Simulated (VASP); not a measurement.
# ZrGa3 (I4/mmm) in VASP: a series of runs

The runs below take ZrGa3 through electric field gradients, with LDA.

Program: VASP 6.6.1. These are calculated values, not measurements. Logs are shortened: lines on timing, memory, paths and dates and some standing lists are left out, and cuts for length are marked.

## 1. The cell of the first run

It takes space group I4/mmm (No. 139, tetragonal). The conventional cell has a = 3.971 Å, b = 3.971 Å, c = 8.642 Å, α = 90.00°, β = 90.00°, γ = 90.00°. Zr (site symmetry 4/mmm) has 12 Ga at 2.81 to 2.93 Å within 3.7 Å. Within 3.7 Å of Ga (site symmetry 4/mmm) lie 4 Zr at 2.81 Å and 8 Ga at 2.93 Å. Within 3.7 Å of Ga (site symmetry -4m2) lie 8 Ga at 2.81 to 2.93 Å and 4 Zr at 2.93 Å.

## 2. Electric field gradients, LDA (zz strain of -1 %)

INCAR reads:

```
PREC     = Accurate       # precision mode
ENCUT    = 520            # plane-wave cutoff, eV
EDIFF    = 1E-8           # SCF threshold, eV
ISMEAR   = -1             # smearing method
SIGMA    = 0.03           # smearing width, eV
LREAL    = False          # projectors in reciprocal space
LASPH    = True           # aspherical terms in the spheres
NELM     = 60             # most SCF steps
ALGO     = Normal         # electronic algorithm
ISIF     = 2              # what is computed and relaxed
LWAVE    = False          # write WAVECAR
LCHARG   = False          # write CHGCAR
GGA      = CA             # functional
LEFG     = True         
NBANDS   = 34             # bands
```

KPOINTS reads:

```
Automatic mesh
0
Gamma
  12 12 12
```

POSCAR reads:

```
ZrGa3
1.0
   -1.9855000000      1.9855000000      4.3208550000
    1.9855000000     -1.9855000000      4.3208550000
    1.9855000000      1.9855000000     -4.3208550000
Zr Ga
1 3
Direct
    0.0000000000      0.0000000000      0.0000000000
    0.5000000000      0.5000000000      0.0000000000
    0.7500000000      0.2500000000      0.5000000000
    0.2500000000      0.7500000000      0.5000000000
```

Potentials or basis: VASP PAW LDA potentials, release 64 (Zr_sv, Ga_d).

On the command line:

```sh
$ cat potpaw_LDA.64/Zr_sv/POTCAR potpaw_LDA.64/Ga_d/POTCAR > POTCAR
$ mpirun -np 1 vasp_std > vasp.out
```

OUTCAR:

```text
PREC = Accurate
   ENCUT = 520
   EDIFF = 1E-8
   ISMEAR = -1
   LREAL = False
   LASPH = True
   NELM = 60
   ISIF = 2
   GGA = CA

 ion  position               nearest neighbor table
   1  0.000  0.000  0.000-   2 2.81   2 2.81   2 2.81   2 2.81   4 2.93   3 2.93   4 2.93   4 2.93
                             3 2.93   3 2.93   4 2.93   3 2.93
   2  0.500  0.500  0.000-   1 2.81   1 2.81   1 2.81   1 2.81
   3  0.750  0.250  0.500-   4 2.81   4 2.81   4 2.81   4 2.81   1 2.93   1 2.93   1 2.93   1 2.93

   4  0.250  0.750  0.500-   3 2.81   3 2.81   3 2.81   3 2.81   1 2.93   1 2.93   1 2.93   1 2.93

  LATTYP: Found a body centered tetragonal cell.
 ALAT       =     3.9710000000
 C/A-ratio  =     2.1762049861

  Lattice vectors:

 A1 = (  -1.9855000000,   1.9855000000,   4.3208550000)
 A2 = (   1.9855000000,  -1.9855000000,   4.3208550000)
 A3 = (   1.9855000000,   1.9855000000,  -4.3208550000)

Analysis of symmetry for initial positions (statically):
=====================================================================
 Subroutine PRICEL returns:
 Original cell was already a primitive cell.

 Routine SETGRP: Setting up the symmetry group for a
 body centered tetragonal supercell.

 Subroutine GETGRP returns: Found 16 space group operations
 (whereof 16 operations were pure point group operations)
 out of a pool of 16 trial point group operations.

The static configuration has the point symmetry D_4h.

Analysis of symmetry for dynamics (positions and initial velocities):
=====================================================================
 Subroutine PRICEL returns:
 Original cell was already a primitive cell.

 Routine SETGRP: Setting up the symmetry group for a
 body centered tetragonal supercell.

 Subroutine GETGRP returns: Found 16 space group operations
 (whereof 16 operations were pure point group operations)
 out of a pool of 16 trial point group operations.

The dynamic configuration has the point symmetry D_4h.

 Subroutine INISYM returns: Found 16 space group operations
 (whereof 16 operations are pure point group operations),
 and found     1 'primitive' translations

[... 142 lines left out ...]
  free energy    TOTEN  =       -22.14392382 eV

  energy without entropy =      -22.13995097  energy(sigma->0) =      -22.14193739

 E-fermi :   7.6350     XC(G=0): -12.1390

 val. band max:        7.6336003289   @ k =  -0.0833   0.3333   0.0833
 cond. band min:       7.6379318588   @ k =  -0.2500  -0.3333   0.0833
 fundamental gap:      0.0043315300
 Fermi energy:         7.6349943499

 k-point     1 :       0.0000    0.0000    0.0000
  band No.  band energies     occupation
      1     -40.6505      2.00000
      2     -18.9073      2.00000
      3     -18.9073      2.00000
      4     -18.8448      2.00000
      5      -7.2516      2.00000
      6      -7.1748      2.00000
[... 877 lines left out ...]
     33      14.4113      0.00000
     34      15.0741      0.00000

 [... further k-points ...]

------------------------ aborting loop because EDIFF is reached ----------------------------------------

  FORCE on cell =-STRESS in cart. coord.  units (eV):
  Direction    XX          YY          ZZ          XY          YZ          ZX
  --------------------------------------------------------------------------------------
  -------------------------------------------------------------------------------------
  Total       -3.3007590     -3.3007590      1.3777565      0.0000000      0.0000000      0.0000000
  in kB      -77.6166577    -77.6166577     32.3976566      0.0000000      0.0000000      0.0000000
  external PRESSURE =     -40.9452196 kB  Pullay stress =       0.0000000 kB

 VOLUME and BASIS-vectors are now :
 -----------------------------------------------------------------------------
  energy-cutoff  :      520.00
  volume of cell :       68.13
      direct lattice vectors                 reciprocal lattice vectors
    -1.985500000  1.985500000  4.320855000     0.000000000  0.251825737  0.115717838
     1.985500000 -1.985500000  4.320855000     0.251825737  0.000000000  0.115717838
     1.985500000  1.985500000 -4.320855000     0.251825737  0.251825737  0.000000000

 POSITION                                       TOTAL-FORCE (eV/Angst)
 -----------------------------------------------------------------------------------
      0.00000      0.00000      0.00000        -0.000000      0.000000      0.000000
      0.00000      0.00000      4.32085        -0.000000      0.000000      0.000000
      0.00000      1.98550      2.16043         0.000000     -0.000000      0.000000
      1.98550      0.00000      2.16043        -0.000000      0.000000     -0.000000
 -----------------------------------------------------------------------------------
    total drift:                               -0.000000     -0.000000      0.000000

  FREE ENERGIE OF THE ION-ELECTRON SYSTEM (eV)
  ---------------------------------------------------
  free  energy   TOTEN  =       -22.1439238154 eV

  energy  without entropy=      -22.1399509742  energy(sigma->0) =      -22.14193739

 Electric field gradients (V/A^2)
---------------------------------------------------------------------
 ion       V_xx      V_yy      V_zz      V_xy      V_xz      V_yz
---------------------------------------------------------------------
   1      26.088    26.088   -52.175    -0.000    -0.000    -0.000
   2     -47.482   -47.482    94.964    -0.002    -0.000    -0.000
   3      24.410    24.410   -48.819    -0.002    -0.000    -0.000
   4      24.410    24.410   -48.819    -0.002    -0.000    -0.000
---------------------------------------------------------------------

 Electric field gradients after diagonalization (V/A^2)
 (convention: |V_zz| > |V_xx| > |V_yy|)
----------------------------------------------------------------------
 ion       V_xx      V_yy      V_zz     asymmetry (V_yy - V_xx)/ V_zz
----------------------------------------------------------------------
   1      26.088    26.087   -52.175       0.000
   2     -47.484   -47.480    94.964       0.000
   3      24.412    24.408   -48.819       0.000
   4      24.412    24.408   -48.819       0.000
----------------------------------------------------------------------

           NMR quadrupolar parameters

 Cq : quadrupolar parameter    Cq=e*Q*V_zz/h
 eta: asymmetry parameters     (V_yy - V_xx)/ V_zz
 Q  : nuclear electric quadrupole moment in mb (millibarn)
----------------------------------------------------------------------
 ion       Cq(MHz)       eta       Q (mb)
----------------------------------------------------------------------
   1      -0.126       0.000       1.000
   2       0.230       0.000       1.000
   3      -0.118       0.000       1.000
   4      -0.118       0.000       1.000
----------------------------------------------------------------------
```

OSZICAR:

```text
N       E                     dE             d eps       ncg     rms          rms(c)
DAV:   1     0.463905406465E+03    0.46391E+03   -0.24323E+04 11864   0.273E+03
DAV:   2     0.378388193536E+02   -0.42607E+03   -0.40998E+03 11380   0.580E+02
DAV:   3    -0.195958569517E+02   -0.57435E+02   -0.56310E+02 12870   0.170E+02
DAV:   4    -0.228165750243E+02   -0.32207E+01   -0.31838E+01 17866   0.359E+01
DAV:   5    -0.228978283103E+02   -0.81253E-01   -0.81115E-01 15286   0.506E+00    0.134E+01
DAV:   6    -0.222238165034E+02    0.67401E+00   -0.15548E+00 13006   0.820E+00    0.522E+00
DAV:   7    -0.221572181645E+02    0.66598E-01   -0.27671E-01 17296   0.394E+00    0.175E+00
DAV:   8    -0.221444964722E+02    0.12722E-01   -0.23378E-02 14206   0.135E+00    0.256E-01
DAV:   9    -0.221439356323E+02    0.56084E-03   -0.31628E-03 14726   0.809E-01    0.886E-02
DAV:  10    -0.221439267488E+02    0.88835E-05   -0.55746E-04 15156   0.405E-01    0.348E-02
DAV:  11    -0.221439236587E+02    0.30901E-05   -0.78386E-05 16142   0.213E-01    0.959E-03
DAV:  12    -0.221439236307E+02    0.28022E-07   -0.20829E-05 14394   0.582E-02    0.260E-03
DAV:  13    -0.221439238085E+02   -0.17784E-06   -0.24354E-06 15200   0.138E-02    0.165E-03
DAV:  14    -0.221439238113E+02   -0.27449E-08   -0.17379E-07 14710   0.115E-02    0.445E-04
DAV:  15    -0.221439238154E+02   -0.41300E-08   -0.37159E-08  9246   0.158E-03
   1 F= -.22143924E+02 E0= -.22141937E+02  d E =-.397284E-02
```

stdout:

```text
POSCAR found type information on POSCAR ZrGa
 POSCAR found :  2 types and       4 ions
 scaLAPACK will be used
 LDA part: xc-table for (Slater(with rela. corr.)+CA(PZ))
 , standard interpolation
 POSCAR, INCAR and KPOINTS ok, starting setup
 FFT: planning ... GRIDC
 FFT: planning ... GRID_SOFT
 FFT: planning ... GRID
 WAVECAR not read
 entering main loop
ion   1

ion   2

ion   3

ion   4
```

Wall time 7.9 min (1 thread of Intel Xeon Platinum 8488C (Sapphire Rapids), shared host); peak memory 0.42 GiB.

Results:

- Free energy: -22.1439 eV
- Pressure: -4.1 GPa
- Band gap on the k mesh: zero (an odd number of electrons rules out a gap without spin polarisation)
- Largest electric field gradient by atom: Zr -52.2; Ga +95.0, -48.8 (each value once) V/Å²

Levels at points of the mesh, in eV from the Fermi level:
```
           k point  band 23  band 24  band 25  band 26  band 27  band 28  band 29  band 30
(0.00, 0.00, 0.00)    -1.67    -1.62    -1.62    -0.66     1.65     1.98     1.98     4.11
(0.50, 0.00, 0.00)    -3.64    -1.58    -0.19     0.58     2.33     2.47     2.49     3.51
(0.50, 0.50, 0.00)    -3.56    -2.36    -2.28    -1.21     2.73     2.80     2.90     3.98
(0.50, 0.50, 0.50)    -1.14    -1.14     0.11     1.27     1.27     1.72     3.60     4.70
```

Electric field gradients, principal values (V/Å²):
```tsv
atom	least	middle	greatest (by size)
1 Zr	26.087	26.088	-52.175
2 Ga	-47.480	-47.484	94.964
3 Ga	24.408	24.412	-48.819
4 Ga	24.408	24.412	-48.819
```

Caveat: the cell differs from its parent crystal (zz strain of -1 %); the stress differs along the axes, from -8 to 3 GPa; without QUAD_EFG the Cq values of the log hold for a quadrupole moment of 1 mb, not for the nuclei.

## 3. Electric field gradients, LDA (17.89 Å³/atom)

This run uses another cell than the first one, of 17.89 Å³/atom.

INCAR reads:

```
SYSTEM = ZrGa3
  PREC = Accurate
  ENCUT = 520
  EDIFF = 1E-8
  ISMEAR = -1
  SIGMA = 0.03
  LREAL = .False.
  LASPH = .True.
  NELM = 80
  ALGO = Normal
  ISIF = 2
  LWAVE = .False.
  LCHARG = .False.
  LEFG = .True.
  NBANDS = 34
```

KPOINTS reads:

```
regular mesh
0
Gamma
  12 12 12
  0 0 0
```

POSCAR reads:

```
ZrGa3
1.0
   -2.0116279963      2.0116279963      4.4219342180
    2.0116279963     -2.0116279963      4.4219342180
    2.0116279963      2.0116279963     -4.4219342180
Zr Ga
1 3
Direct
    0.0000000000      0.0000000000      0.0000000000
    0.5000000000      0.5000000000      0.0000000000
    0.7500000000      0.2500000000      0.5000000000
    0.2500000000      0.7500000000      0.5000000000
```

Potentials or basis: VASP PAW LDA potentials, release 64 (Zr_sv, Ga_d).

On the command line:

```sh
$ cat potpaw_LDA.64/Zr_sv/POTCAR potpaw_LDA.64/Ga_d/POTCAR > POTCAR
$ mpirun -np 1 vasp_std > vasp.out
```

OUTCAR:

```text
SYSTEM = ZrGa3
   PREC = Accurate
   ENCUT = 520
   EDIFF = 1E-8
   ISMEAR = -1
   LREAL = .False.
   LASPH = .True.
   NELM = 80
   ISIF = 2

 ion  position               nearest neighbor table
   1  0.000  0.000  0.000-   2 2.84   2 2.84   2 2.84   2 2.84   4 2.99   3 2.99   4 2.99   3 2.99
                             3 2.99   3 2.99   4 2.99   4 2.99
   2  0.500  0.500  0.000-   1 2.84   1 2.84   1 2.84   1 2.84
   3  0.750  0.250  0.500-   4 2.84   4 2.84   4 2.84   4 2.84   1 2.99   1 2.99   1 2.99   1 2.99

   4  0.250  0.750  0.500-   3 2.84   3 2.84   3 2.84   3 2.84   1 2.99   1 2.99   1 2.99   1 2.99

  LATTYP: Found a body centered tetragonal cell.
 ALAT       =     4.0232559926
 C/A-ratio  =     2.1981868547
[... 1118 lines left out ...]
---------------------------------------------------------------------
   1      22.438    22.438   -44.877    -0.000    -0.000    -0.000
   2     -47.307   -47.307    94.615     0.002     0.002     0.002
   3      22.599    22.599   -45.198     0.002     0.002     0.002
   4      22.599    22.599   -45.198     0.002     0.002     0.002
---------------------------------------------------------------------

 Electric field gradients after diagonalization (V/A^2)
 (convention: |V_zz| > |V_xx| > |V_yy|)
----------------------------------------------------------------------
 ion       V_xx      V_yy      V_zz     asymmetry (V_yy - V_xx)/ V_zz
----------------------------------------------------------------------
   1      22.439    22.438   -44.877       0.000
   2     -47.309   -47.306    94.615       0.000
   3      22.601    22.597   -45.198       0.000
   4      22.601    22.597   -45.198       0.000
----------------------------------------------------------------------

           NMR quadrupolar parameters

 Cq : quadrupolar parameter    Cq=e*Q*V_zz/h
 eta: asymmetry parameters     (V_yy - V_xx)/ V_zz
 Q  : nuclear electric quadrupole moment in mb (millibarn)
----------------------------------------------------------------------
 ion       Cq(MHz)       eta       Q (mb)
----------------------------------------------------------------------
   1      -0.109       0.000       1.000
   2       0.229       0.000       1.000
   3      -0.109       0.000       1.000
   4      -0.109       0.000       1.000
----------------------------------------------------------------------
```

OSZICAR:

```text
N       E                     dE             d eps       ncg     rms          rms(c)
DAV:   1     0.465081272046E+03    0.46508E+03   -0.24306E+04 11726   0.269E+03
DAV:   2     0.379597578652E+02   -0.42712E+03   -0.41093E+03 11428   0.575E+02
DAV:   3    -0.195039041294E+02   -0.57464E+02   -0.56257E+02 13058   0.170E+02
DAV:   4    -0.227621274889E+02   -0.32582E+01   -0.32244E+01 17862   0.358E+01
DAV:   5    -0.228434577466E+02   -0.81330E-01   -0.81179E-01 15298   0.506E+00    0.122E+01
DAV:   6    -0.221140969374E+02    0.72936E+00   -0.18195E+00 12752   0.800E+00    0.447E+00
DAV:   7    -0.220516151459E+02    0.62482E-01   -0.26775E-01 17252   0.397E+00    0.173E+00
DAV:   8    -0.220372778135E+02    0.14337E-01   -0.25509E-02 14208   0.180E+00    0.259E-01
DAV:   9    -0.220365450490E+02    0.73276E-03   -0.34807E-03 14694   0.108E+00    0.892E-02
DAV:  10    -0.220365481120E+02   -0.30630E-05   -0.76718E-04 13270   0.434E-01    0.344E-02
DAV:  11    -0.220365517725E+02   -0.36605E-05   -0.15473E-04 14912   0.261E-01    0.120E-02
DAV:  12    -0.220365502116E+02    0.15608E-05   -0.29352E-05 14590   0.111E-01    0.416E-03
DAV:  13    -0.220365506930E+02   -0.48137E-06   -0.68984E-06 17198   0.239E-02    0.154E-03
DAV:  14    -0.220365507149E+02   -0.21896E-07   -0.53530E-07 20908   0.117E-02    0.708E-04
DAV:  15    -0.220365507337E+02   -0.18754E-07   -0.21306E-07 11868   0.379E-03    0.129E-04
DAV:  16    -0.220365507334E+02    0.29468E-09   -0.52795E-09  6518   0.306E-03
   1 F= -.22036551E+02 E0= -.22034504E+02  d E =-.409255E-02
```

stdout:

```text
POSCAR found type information on POSCAR ZrGa
 POSCAR found :  2 types and       4 ions
 scaLAPACK will be used
 LDA part: xc-table for (Slater(with rela. corr.)+CA(PZ))
 , standard interpolation
 POSCAR, INCAR and KPOINTS ok, starting setup
 FFT: planning ... GRIDC
 FFT: planning ... GRID_SOFT
 FFT: planning ... GRID
 WAVECAR not read
 entering main loop
ion   1

ion   2

ion   3

ion   4
```

Wall time 11 min (1 thread of Intel Xeon Platinum 8259CL at 2.50GHz (Skylake/Cascade Lake), shared host); peak memory 0.45 GiB.

Results:

```
Free energy                             : -22.0366 eV
Pressure                                : -8.4 GPa
Band gap on the k mesh                  : zero (an odd number of electrons rules out a gap without spin polarisation)
Largest electric field gradient by atom : Zr -44.9; Ga +94.6, -45.2 (each value once) V/Å²
```

Electric field gradients, principal values (V/Å²):
```csv
atom,least,middle,greatest (by size)
1 Zr,22.438,22.439,-44.877
2 Ga,-47.306,-47.309,94.615
3 Ga,22.597,22.601,-45.198
4 Ga,22.597,22.601,-45.198
```

Caveat: the stress differs along the axes, from -11 to -3 GPa; without QUAD_EFG the Cq values of the log hold for a quadrupole moment of 1 mb, not for the nuclei.

(Continued in part 2 of 2.)

The gap in the log of VASP goes by the Fermi energy; the results here count the filled bands.